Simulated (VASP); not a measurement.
Runs of VASP 6.6.1 on W. The structure is that of space group Im-3m (No. 229), or close to it. The cells are those of the table. 

```csv
task,cell,gap on the mesh (eV),pressure (GPa)
relaxation of cell and atoms,"relaxed from a = 2.741 Å, angles 109.5°, 1 atom",none,0.0
single point,"a = 2.701 Å, angles 109.5°, 1 atom",none,(a)
single point,"a = 2.672 Å, angles 109.5°, 1 atom",none,35.8
single point,"a = 2.785 Å, angles 109.5°, 1 atom",none,-8.0
```

Alike in all rows: level PBE; potentials or basis VASP PAW PBE potentials, release 64 (W_sv); no spin polarisation; k mesh 18 × 18 × 18; cutoff (eV) 500; smearing gaussian 0.3 eV.

Question: Estimate the missing entries.

Answer: (a) 22.1.

Caveats: so wide a smearing shifts energies and pressures; spin-orbit coupling is left out, which moves the levels of the heavy elements; the cell stands under pressure (at least some runs); the cell stands under tension (at least some runs).

A k mesh can miss the band edges, and the runs leave out spin-orbit coupling on W.

A gap of «none» marks levels without a gap at the run's occupations.

Wall times: PBE single point (3 runs), 13 to 20 s each; PBE cell relaxation, 70 s. They ran on one MPI rank of Intel Xeon (Emerald Rapids) or Intel Xeon 8481C. Launch command: `mpirun -np 1 vasp_std > vasp.out`. This isn't a like-for-like benchmark. The hosts were shared with other jobs.
